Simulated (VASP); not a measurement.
## ScGa2N3: single point with PBE

Crystal: ScGa2N3.

```
Sc Ga N
1.0
     3.56882    2.06046    3.56891
    -3.56882    2.06046    3.56891
     0.00000   -4.12092    3.56891
Sc Ga N
1 2 3
Direct
  0.50000 0.50000 0.50000
  0.84032 0.84032 0.84032
  0.15968 0.15968 0.15968
  0.00000 0.00000 0.00000
  0.67893 0.67893 0.67893
  0.32107 0.32107 0.32107
```

The cell was generated, and may not be a known phase.

| Property | Result |
| --- | --- |
| Program | VASP 6.6.1 |
| Task | single point |
| Functional | PBE |
| Potentials or basis | VASP PAW PBE potentials, release 64 (Sc_sv, Ga_d, N) |
| Cutoff | 600 eV |
| k mesh | 3 × 3 × 3 |
| Occupations | gaussian, width 0.15 eV |
| Spin | no spin polarisation |
| Dipole correction | no |
| Further INCAR settings | ALGO = Normal; EDIFF = 1e-06; NBANDS = 35 |

```json
{
 "Pressure": "0.3 GPa",
 "Largest force": "0.162 eV/Å",
 "Band gap on the k mesh": "0.77 eV (least direct gap 0.90 eV)"
}
```

Forces on the atoms (eV/Å):
```
Sc   0.000  0.000  0.000
Ga   0.000  0.000  0.031
Ga   0.000  0.000 -0.031
N    0.000  0.000  0.000
N    0.000  0.000  0.162
N    0.000  0.000 -0.162
```

Stress tensor (GPa, compression positive):
```
 0.48  0.00  0.00
 0.00  0.48  0.00
 0.00  0.00 -0.10
```

Levels at points of the mesh, in eV from the valence-band top:
| k point | band 24 | band 25 | band 26 | band 27 | band 28 | band 29 |
| --- | --- | --- | --- | --- | --- | --- |
| (0.00, 0.00, 0.00) | -1.17 | -0.13 | -0.13 | 0.77 | 1.83 | 1.83 |

Wall time 60 s on 1 thread of Intel Xeon 8481C, on a shared host, peak memory 0.33 GiB.

Caveat: semilocal functionals underestimate gaps, and a narrow one can read as zero. A k mesh can miss the band edges.
